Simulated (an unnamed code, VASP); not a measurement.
**AlInAsP: VASP beside the unnamed code**

File INCAR:

```
  PREC = Accurate
  ENCUT = 400
  EDIFF = 1E-6
  ISMEAR = 0
  SIGMA = 0.03
  LREAL = False
  LASPH = True
  NELM = 120
  ALGO = Normal
  ISIF = 2
  LWAVE = False
  LCHARG = True
  GGA = PE
  LELF = True
  LVHAR = True
  NBANDS = 66
  GGA_COMPAT = False
```

The input KPOINTS:

```
Automatic mesh
0
Gamma
  6 6 2
```

File POSCAR:

```
AlInAsP
1.0
    4.0501042477      0.0000000000      0.0000000000
    0.0000000000      5.7277123806      0.0000000000
    0.0000000000      0.0000000000     16.6775828522
Al As In P
4 4 4 4
Direct
    0.0000000000      0.0000000000      0.0000000000
    0.5000000000      0.5000000000      0.1214246113
    0.0000000000      0.0000000000      0.2428492225
    0.5000000000      0.5000000000      0.3642677873
    0.5000000000      0.2500000000      0.0000000000
    0.0000000000      0.7500000000      0.1214246113
    0.5000000000      0.2500000000      0.2428492225
    0.0000000000      0.7500000000      0.3642677873
    0.0000000000      0.0000000000      0.4869054632
    0.5000000000      0.5000000000      0.6170556668
    0.0000000000      0.0000000000      0.7472121205
    0.5000000000      0.5000000000      0.8773623241
    0.5000000000      0.2500000000      0.4869054632
    0.0000000000      0.7500000000      0.6170556668
    0.5000000000      0.2500000000      0.7472121205
    0.0000000000      0.7500000000      0.8773623241
```

Input for the unnamed code:

```yaml
crystal:
  lattice:
    - [4.0501042477, 0.0, 0.0]
    - [0.0, 5.7277123806, 0.0]
    - [0.0, 0.0, 16.6775828522]
  atoms:
    - { symbol: Al, position: [0.0, 0.0, 0.0] }
    - { symbol: As, position: [0.5, 0.25, 0.0] }
    - { symbol: Al, position: [0.5, 0.5, 0.1214246113] }
    - { symbol: As, position: [0.0, 0.75, 0.1214246113] }
    - { symbol: Al, position: [0.0, 0.0, 0.2428492225] }
    - { symbol: As, position: [0.5, 0.25, 0.2428492225] }
    - { symbol: Al, position: [0.5, 0.5, 0.3642677873] }
    - { symbol: As, position: [0.0, 0.75, 0.3642677873] }
    - { symbol: In, position: [0.0, 0.0, 0.4869054632] }
    - { symbol: P, position: [0.5, 0.25, 0.4869054632] }
    - { symbol: In, position: [0.5, 0.5, 0.6170556668] }
    - { symbol: P, position: [0.0, 0.75, 0.6170556668] }
    - { symbol: In, position: [0.0, 0.0, 0.7472121205] }
    - { symbol: P, position: [0.5, 0.25, 0.7472121205] }
    - { symbol: In, position: [0.5, 0.5, 0.8773623241] }
    - { symbol: P, position: [0.0, 0.75, 0.8773623241] }
basis:
  ecutwfc: 420
kpoints:
  mp_grid: { grid: [6, 6, 2] }
hamiltonian:
  xc: pbe
  pseudopotentials: { kind: paw, paw: { folder: soft_1 } }
scf:
  occupations: { method: gaussian, width: 0.03 }
  n_extra_bands: 11
  max_iter: 160
output:
  forces: true
  eigenvalues: true
```

Alike in both runs: task single point; functional PBE; k mesh 6 × 6 × 2; occupations gaussian, width 0.03 eV; no spin polarisation.

|  | VASP | unnamed code |
| --- | --- | --- |
| version | VASP 6.6.1 | unnamed code |
| potentials or method | VASP PAW PBE potentials, release 64 (Al, As, In_d, P), cutoff 400 eV | scalar-relativistic, plane waves, PAW |
| valence electrons in the cell | 104 | 144 |

```tsv
	VASP	unnamed code	unnamed code less VASP
gap on the k mesh at the Fermi level (eV)	1.14	1.14	0.000
least direct gap on the mesh (eV)	1.14	1.14	0.000
rms of the force components (eV/Å)	0.498	0.498	0.0000
```

VASP's potentials hold 104 valence electrons a cell and the unnamed code's 144, so a difference there can come from the potentials and not from the codes. The unnamed code's warnings: structure snapped to symmetry.

Time and hardware:

- unnamed code: 4.7 s of wall time on 1 NVIDIA H100 GPU, with 2 threads of an AMD EPYC 7R13 (Zen 3).

Each run was timed once on a host shared with other jobs, which can slow it. A run may also have computed things that aren't shown. The unnamed code was a development build.
